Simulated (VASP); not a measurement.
# SnC2 (I4_122) in VASP: single point with PBE

Aim: the single point of SnC2 with PBE.

All numbers are computed with VASP 6.6.1; they aren't measurements. Logs are shortened: lines on timing, memory, paths and dates and some standing lists are left out, and cuts for length are marked.

## Step 1: The cell of the first run

Symmetry: I4_122, No. 98, tetragonal system. Conventional cell: a = 6.599 Å, b = 6.599 Å, c = 3.622 Å, α = 90.00°, β = 90.00°, γ = 90.00°. Within 3.1 Å of Sn (site symmetry 222) lie 12 C at 2.27 to 3.06 Å. Within 2.1 Å of C (site symmetry 2) lie 2 C at 1.54 Å.

The cell was generated, and may not be a known phase.

## Step 2: Single point, PBE

INCAR reads:

```
SYSTEM = SnC2
  ALGO = Normal
  EDIFF = 1E-6
  ENCUT = 600
  GGA = PE
  GGA_COMPAT = .FALSE.
  ISIF = 2
  ISMEAR = 0
  LASPH = .TRUE.
  LCHARG = .FALSE.
  LREAL = .FALSE.
  LWAVE = .FALSE.
  NBANDS = 31
  NELM = 120
  PREC = Accurate
  SIGMA = 0.2
```

KPOINTS reads:

```
k-points
0
G
  4 4 4
  0 0 0
```

POSCAR reads:

```
SnC2
1.0
   -3.2992955877      3.2992955877      1.8111930009
    3.2992955877     -3.2992955877      1.8111930009
    3.2992955877      3.2992955877     -1.8111930009
Sn C
2 4
Direct
    0.7500000000      0.2500000000      0.5000000000
    0.0000000000      0.0000000000      0.0000000000
    0.3750000000      0.5086828318      0.6336828318
    0.2586828318      0.1250000000      0.6336828318
    0.8750000000      0.7413171682      0.3663171682
    0.4913171682      0.6250000000      0.3663171682
```

Potentials or basis: VASP PAW PBE potentials, release 64 (Sn_d, C).

Started as:

```sh
$ cat potpaw_PBE.64/Sn_d/POTCAR potpaw_PBE.64/C/POTCAR > POTCAR
$ mpirun -np 1 vasp_std > vasp.out
```

OUTCAR:

```text
SYSTEM = SnC2
   EDIFF = 1E-6
   ENCUT = 600
   GGA = PE
   ISIF = 2
   ISMEAR = 0
   LASPH = .TRUE.
   LREAL = .FALSE.
   NELM = 120
   PREC = Accurate

 ion  position               nearest neighbor table
   1  0.750  0.250  0.500-   3 2.27   6 2.27   5 2.27   4 2.27   6 2.90   3 2.90   4 2.90   5 2.90
                             2 3.42   2 3.42   2 3.42   2 3.42
   2  0.000  0.000  0.000-   6 2.27   3 2.27   5 2.27   4 2.27   5 2.90   4 2.90   6 2.90   3 2.90
                             1 3.42   1 3.42   1 3.42   1 3.42
   3  0.375  0.509  0.634-   4 1.54   6 1.54   2 2.27   1 2.27   2 2.90   1 2.90
   4  0.259  0.125  0.634-   3 1.54   5 1.54   1 2.27   2 2.27   2 2.90   1 2.90
   5  0.875  0.741  0.366-   6 1.54   4 1.54   1 2.27   2 2.27   2 2.90   1 2.90
   6  0.491  0.625  0.366-   5 1.54   3 1.54   1 2.27   2 2.27   2 2.90   1 2.90

  LATTYP: Found a body centered tetragonal cell.
 ALAT       =     6.5985911754
 C/A-ratio  =     0.5489635447

  Lattice vectors:

 A1 = (  -3.2992955877,   3.2992955877,   1.8111930009)
 A2 = (   3.2992955877,  -3.2992955877,   1.8111930009)
 A3 = (   3.2992955877,   3.2992955877,  -1.8111930009)

Analysis of symmetry for initial positions (statically):
=====================================================================
 Subroutine PRICEL returns:
 Original cell was already a primitive cell.

 Routine SETGRP: Setting up the symmetry group for a
 body centered tetragonal supercell.

 Subroutine GETGRP returns: Found  8 space group operations
 (whereof  4 operations were pure point group operations)
 out of a pool of 16 trial point group operations.

The static configuration has the point symmetry D_2 .
 The point group associated with its full space group is D_4 .

Analysis of symmetry for dynamics (positions and initial velocities):
=====================================================================
 Subroutine PRICEL returns:
 Original cell was already a primitive cell.

 Routine SETGRP: Setting up the symmetry group for a
 body centered tetragonal supercell.

 Subroutine GETGRP returns: Found  8 space group operations
 (whereof  4 operations were pure point group operations)
 out of a pool of 16 trial point group operations.

The dynamic configuration has the point symmetry D_2 .
 The point group associated with its full space group is D_4 .

 Subroutine INISYM returns: Found  8 space group operations
 (whereof  4 operations are pure point group operations),
 and found     1 'primitive' translations

----------------------------------------------------------------------------------------

                                     Primitive cell

  volume of cell :      78.8619

  direct lattice vectors                    reciprocal lattice vectors
    -3.299295588  3.299295588  1.811193001     0.000000000  0.151547501  0.276061137
     3.299295588 -3.299295588  1.811193001     0.151547501  0.000000000  0.276061137
     3.299295588  3.299295588 -1.811193001     0.151547501  0.151547501  0.000000000

  length of vectors
     5.005109673  5.005109673  5.005109673     0.314922842  0.314922842  0.214320531

  position of ions in fractional coordinates (direct lattice)
     0.750000000  0.250000000  0.500000000
     0.000000000  0.000000000  0.000000000
     0.375000000  0.508682832  0.633682832
     0.258682832  0.125000000  0.633682832
     0.875000000  0.741317168  0.366317168
     0.491317168  0.625000000  0.366317168

  ion indices of the primitive-cell ions
   primitive index   ion index
                 1           1
                 2           2
                 3           3
                 4           4
                 5           5
                 6           6

----------------------------------------------------------------------------------------

 KPOINTS: k-points

Automatic generation of k-mesh.
 Grid dimensions read from file:
 generate k-points for:    4    4    4

 Generating k-lattice:

  Cartesian coordinates                     Fractional coordinates (reciprocal lattice)
     0.000000000  0.037886875  0.069015284     0.250000000  0.000000000  0.000000000
     0.037886875  0.000000000  0.069015284     0.000000000  0.250000000  0.000000000
     0.037886875  0.037886875  0.000000000     0.000000000  0.000000000  0.250000000

  Length of vectors
     0.078730711  0.078730711  0.053580133

  Shift w.r.t. Gamma in fractional coordinates (k-lattice)
     0.000000000  0.000000000  0.000000000

 Subroutine IBZKPT returns following result:
 ===========================================

 Found     13 irreducible k-points:

 Following reciprocal coordinates:
            Coordinates               Weight
  0.000000  0.000000  0.000000      1.000000
  0.250000  0.000000 -0.000000      8.000000
  0.500000  0.000000 -0.000000      4.000000
  0.250000  0.250000 -0.000000      8.000000
  0.500000  0.250000 -0.000000     16.000000
 -0.250000  0.250000  0.000000      4.000000
  0.500000  0.500000 -0.000000      2.000000
  0.250000  0.250000  0.250000      2.000000
 -0.250000  0.250000  0.250000      4.000000
  0.500000  0.500000  0.250000      4.000000
 -0.250000  0.500000  0.250000      8.000000
 -0.250000 -0.250000  0.250000      2.000000
  0.500000  0.500000  0.500000      1.000000
   k-points           NKPTS =     13   k-points in BZ     NKDIM =     13   number of bands    NBANDS=     31
   number of dos      NEDOS =    301   number of ions     NIONS =      6
   total plane-waves  NPLWV =  64000
   dimension x,y,z NGX =    40 NGY =   40 NGZ =   40
   dimension x,y,z NGXF=    80 NGYF=   80 NGZF=   80
   ions per type =               2   4
   NGX,Y,Z   is equivalent  to a cutoff of  13.29, 13.29, 13.29 a.u.
   NGXF,Y,Z  is equivalent  to a cutoff of  26.57, 26.57, 26.57 a.u.
 SYSTEM =  SnC2
   PREC   = accura    normal or accurate (medium, high low for compatibility)
   ISTART =      0    job   : 0-new  1-cont  2-samecut
   ICHARG =      2    charge: 1-file 2-atom 10-const
   ISPIN  =      1    spin polarized calculation?
   LNONCOLLINEAR =      F non collinear calculations
   LSORBIT =      F    spin-orbit coupling
   LASPH  =      T    aspherical Exc in radial PAW
   ENCUT  =  600.0 eV  44.10 Ry    6.64 a.u.  10.00 10.00 10.00*2*pi/ulx,y,z
   NELM   =    120;   NELMIN=  2; NELMDL= -5     # of ELM steps
   EDIFF  = 0.1E-05   stopping-criterion for ELM
   LREAL  =      F    real-space projection
[... 7 lines left out ...]
   TEBEG  =    0.0;   TEEND  =   0.0 temperature during run
   PSTRESS=    0.0 pullay stress
   NELECT =      44.0000    total number of electrons
   NUPDOWN=      -1.0000    fix difference up-down
   EMIN   =  10.00;   EMAX   =-10.00  energy-range for DOS
   EFERMI =   0.00;   METHOD = LEGACY
   ISMEAR =     0;   SIGMA  =   0.20  broadening in eV -4-tet -1-fermi 0-gaus
   EFERMI_NEDOS =   21; number of points for ismear=-14 and -15
   IALGO  =     38    algorithm
   IMIX   =      4    mixing-type and parameters
     AMIX     =   0.40;   BMIX     =  1.00
     AMIX_MAG =   1.60;   BMIX_MAG =  1.00
  volume/ion in A,a.u.               =      13.14        88.70
  Fermi-wavevector in a.u.,A,eV,Ry     =   1.347731  2.546843 24.713347  1.816380
  Thomas-Fermi vector in A             =   2.475458
   LORBIT       =      0    0 simple, 1 ext, 2 COOP (PROOUT), +10 PAW based schemes
   GGA     = PE    functional components
   LHFCALC =     F    Hartree Fock is set to
   AEXX    =    0.0000 exact exchange contribution
   IVDW    =     0    specifies the selected vdW correction
   LEPSILON=     F    determine dielectric tensor
   LRPA    =     F    only Hartree local field effects (RPA)
 non-spin polarized calculation
 Gauss-broadening in eV      SIGMA  =   0.20
  energy-cutoff  :      600.00
  volume of cell :       78.86
 maximum number of plane-waves:      2668
   NGX = 19   NGY = 19   NGZ = 19

 number of electron      43.9999994 magnetization

 Free energy of the ion-electron system (eV)
  ---------------------------------------------------
  ext. energy  EPLUGINS =         0.00000000
  ---------------------------------------------------
  free energy    TOTEN  =       -37.73367992 eV

  energy without entropy =      -37.73272129  energy(sigma->0) =      -37.73320060

 E-fermi :   8.1937     XC(G=0): -11.0023

 val. band max:        7.8706856387   @ k =   0.5000   0.5000  -0.0000
 cond. band min:       8.4535031032   @ k =   0.0000   0.0000   0.0000
 fundamental gap:      0.5828174645
 Fermi energy:         8.1936802298

 k-point     1 :       0.0000    0.0000    0.0000
  band No.  band energies     occupation
      1     -13.6041      2.00000
      2     -13.5309      2.00000
      3     -13.4869      2.00000
      4     -13.4325      2.00000
      5     -13.4325      2.00000
      6     -13.4323      2.00000
[... 23 lines left out ...]
     30      16.3911      0.00000
     31      16.3911      0.00000

 k-point     2 :       0.2500    0.0000   -0.0000
  band No.  band energies     occupation
      1     -13.5604      2.00000
      2     -13.5248      2.00000
      3     -13.4927      2.00000
      4     -13.4676      2.00000
      5     -13.4522      2.00000
      6     -13.4416      2.00000
[... 23 lines left out ...]
     30      15.5344      0.00000
     31      17.3043      0.00000

 k-point     3 :       0.5000    0.0000   -0.0000
  band No.  band energies     occupation
      1     -13.5713      2.00000
      2     -13.5030      2.00000
      3     -13.5014      2.00000
      4     -13.4847      2.00000
      5     -13.4606      2.00000
      6     -13.4466      2.00000
[... 23 lines left out ...]
     30      15.5227      0.00000
     31      17.5501      0.00000

 k-point     4 :       0.2500    0.2500   -0.0000
  band No.  band energies     occupation
      1     -13.5705      2.00000
      2     -13.5086      2.00000
      3     -13.4952      2.00000
      4     -13.4796      2.00000
      5     -13.4612      2.00000
      6     -13.4497      2.00000
[... 261 lines left out ...]
     30      16.3032      0.00000
     31      17.0689      0.00000

 k-point    12 :      -0.2500   -0.2500    0.2500
  band No.  band energies     occupation
      1     -13.5627      2.00000
      2     -13.5151      2.00000
      3     -13.4955      2.00000
      4     -13.4817      2.00000
      5     -13.4487      2.00000
      6     -13.4462      2.00000
[... 23 lines left out ...]
     30      16.3370      0.00000
     31      16.9210      0.00000

 k-point    13 :       0.5000    0.5000    0.5000
  band No.  band energies     occupation
      1     -13.5145      2.00000
      2     -13.5145      2.00000
      3     -13.4574      2.00000
      4     -13.4574      2.00000
      5     -13.4315      2.00000
      6     -13.4286      2.00000
[... 23 lines left out ...]
     30      15.3704      0.00000
     31      15.3704      0.00000

------------------------ aborting loop because EDIFF is reached ----------------------------------------

  FORCE on cell =-STRESS in cart. coord.  units (eV):
  Direction    XX          YY          ZZ          XY          YZ          ZX
  --------------------------------------------------------------------------------------
  -------------------------------------------------------------------------------------
  Total       -0.0644027     -0.0644027      0.0219678     -0.0000000      0.0000000      0.0000000
  in kB       -1.3084213     -1.3084213      0.4463027     -0.0000000      0.0000000      0.0000000
  external PRESSURE =      -0.7235133 kB  Pullay stress =       0.0000000 kB

 VOLUME and BASIS-vectors are now :
 -----------------------------------------------------------------------------
  energy-cutoff  :      600.00
  volume of cell :       78.86
      direct lattice vectors                 reciprocal lattice vectors
    -3.299295588  3.299295588  1.811193001     0.000000000  0.151547501  0.276061137
     3.299295588 -3.299295588  1.811193001     0.151547501  0.000000000  0.276061137
     3.299295588  3.299295588 -1.811193001     0.151547501  0.151547501  0.000000000

 POSITION                                       TOTAL-FORCE (eV/Angst)
 -----------------------------------------------------------------------------------
     -0.00000      3.29930      0.90560         0.000000     -0.000000     -0.000000
      0.00000      0.00000      0.00000         0.000000     -0.000000      0.000000
      2.53177      1.64965      0.45280         0.032374     -0.000000      0.000000
      1.64965      2.53177     -0.45280         0.000000      0.032374      0.000000
      0.76753      1.64965      2.26399        -0.032374     -0.000000     -0.000000
      1.64965      0.76753      1.35839         0.000000     -0.032374     -0.000000
 -----------------------------------------------------------------------------------
    total drift:                                0.000000     -0.000000     -0.000000

  FREE ENERGIE OF THE ION-ELECTRON SYSTEM (eV)
  ---------------------------------------------------
  free  energy   TOTEN  =       -37.7336799232 eV

  energy  without entropy=      -37.7327212858  energy(sigma->0) =      -37.73320060
```

Run time: 53 s. Hardware: 1 thread of Intel Xeon 8481C, shared host; peak memory 0.25 GiB.

What came out:

```
Free energy            : -37.7337 eV
Pressure               : -0.1 GPa
Largest force          : 0.032 eV/Å
Band gap on the k mesh : 0.58 eV (least direct gap 0.95 eV)
```

Forces on the atoms (eV/Å):
```
Sn   0.000  0.000  0.000
Sn   0.000  0.000  0.000
C    0.032  0.000  0.000
C    0.000  0.032  0.000
C   -0.032  0.000  0.000
C    0.000 -0.032  0.000
```

Caveat: the k points lie up to 0.49 Å⁻¹ apart; spin-orbit coupling is left out, which moves the levels of the heavy elements.
